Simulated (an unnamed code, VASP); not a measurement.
One calculation of Rb2MgAgC6N6, two programs

INCAR

```
ALGO     = Normal         # electronic algorithm
EDIFF    = 1E-6           # SCF threshold, eV
ENCUT    = 840            # plane-wave cutoff, eV
GGA      = PE             # functional
GGA_COMPAT= F            
ISIF     = 2              # what is computed and relaxed
ISMEAR   = 0              # smearing method
LASPH    = T              # aspherical terms in the spheres
LCHARG   = F              # write CHGCAR
LREAL    = Auto         
LWAVE    = F              # write WAVECAR
NBANDS   = 64             # bands
NELM     = 120            # most SCF steps
PREC     = Accurate       # precision mode
SIGMA    = 0.1            # smearing width, eV
```

KPOINTS

```
k-points
0
Gamma
  4 4 4
```

Contents of POSCAR:

```
Rb2MgAgC6N6
1.0
    0.0000000000      5.2670000000      5.2670000000
    5.2670000000      0.0000000000      5.2670000000
    5.2670000000      5.2670000000      0.0000000000
Rb Mg Ag C N
2 1 1 6 6
Direct
    0.2500000000      0.2500000000      0.2500000000
    0.7500000000      0.7500000000      0.7500000000
    0.5000000000      0.5000000000      0.5000000000
    0.0000000000      0.0000000000      0.0000000000
    0.8080501200      0.1919498800      0.1919498800
    0.1919498800      0.8080501200      0.1919498800
    0.1919498800      0.1919498800      0.8080501200
    0.1919498800      0.8080501200      0.8080501200
    0.8080501200      0.1919498800      0.8080501200
    0.8080501200      0.8080501200      0.1919498800
    0.6969812000      0.3030188000      0.3030188000
    0.3030188000      0.6969812000      0.3030188000
    0.3030188000      0.3030188000      0.6969812000
    0.3030188000      0.6969812000      0.6969812000
    0.6969812000      0.3030188000      0.6969812000
    0.6969812000      0.6969812000      0.3030188000
```

Input for the unnamed code:

```yaml
crystal:
  lattice:
    - [0.0, 5.267, 5.267]
    - [5.267, 0.0, 5.267]
    - [5.267, 5.267, 0.0]
  atoms:
    - { symbol: Rb, position: [0.25, 0.25, 0.25] }
    - { symbol: Rb, position: [0.75, 0.75, 0.75] }
    - { symbol: Mg, position: [0.5, 0.5, 0.5] }
    - { symbol: Ag, position: [0.0, 0.0, 0.0] }
    - { symbol: C, position: [0.80805012, 0.19194988, 0.19194988] }
    - { symbol: C, position: [0.19194988, 0.80805012, 0.19194988] }
    - { symbol: C, position: [0.19194988, 0.19194988, 0.80805012] }
    - { symbol: C, position: [0.19194988, 0.80805012, 0.80805012] }
    - { symbol: C, position: [0.80805012, 0.19194988, 0.80805012] }
    - { symbol: C, position: [0.80805012, 0.80805012, 0.19194988] }
    - { symbol: "N", position: [0.6969812, 0.3030188, 0.3030188] }
    - { symbol: "N", position: [0.3030188, 0.6969812, 0.3030188] }
    - { symbol: "N", position: [0.3030188, 0.3030188, 0.6969812] }
    - { symbol: "N", position: [0.3030188, 0.6969812, 0.6969812] }
    - { symbol: "N", position: [0.6969812, 0.3030188, 0.6969812] }
    - { symbol: "N", position: [0.6969812, 0.6969812, 0.3030188] }
basis:
  ecutwfc: 420
kpoints:
  mp_grid: { grid: [4, 4, 4] }
hamiltonian:
  xc: pbe
scf:
  occupations: { method: gaussian, width: 0.1 }
  lower_state_search: "off"
output:
  forces: true
  stress: true
  eigenvalues: true
```

Alike in both runs: task single point; functional PBE; k mesh 4 × 4 × 4; occupations gaussian, width 0.1 eV; no spin polarisation.

|  | VASP | unnamed code |
| --- | --- | --- |
| version | VASP 6.6.1 | unnamed code |
| potentials or method | VASP PAW PBE potentials, release 64 (Rb_sv, Mg_sv, Ag_sv_GW, C, N) | scalar-relativistic, plane waves, PAW |
| plane-wave cutoff (eV) | 840 | 420 |
| valence electrons in the cell | 101 | 101 |

```tsv
	VASP	unnamed code	unnamed code less VASP
gap on the k mesh at the Fermi level (eV)	none	none	-
pressure (GPa)	11.7	11.3	-0.36
rms of the force components (eV/Å)	1.129	1.272	+0.1431
```

Atom by atom the forces differ by 0.191 eV/Å (rms over components). A gap of «none» marks a metal or a gap that the smearing closes. The functional is the same, so the differences come from potentials, cutoffs and numerics.

Noted on VASP's run: the standard files for N, O and F lose accuracy on very short bonds.

How long it took:

|  | unnamed code | VASP |
| --- | --- | --- |
| wall time | 34 s | not given |
| run on | 1 thread | 1 core |
| processor | Intel Xeon at 2.5 GHz (Skylake/Cascade Lake) | Intel Xeon 6975P-C (Granite Rapids) |
| launch command | `dft run input.yaml --threads 1 --pin off --max-ram 2560MiB --backend cpu --events-out ev --progress --plain --runs-dir out` | `mpirun -np 1 vasp_std > vasp.out` |

Each time is that of a single run on a host shared with other jobs, which can slow it. A time includes anything else that the run computed. The unnamed code was a development build. These times show the scale of the cost.
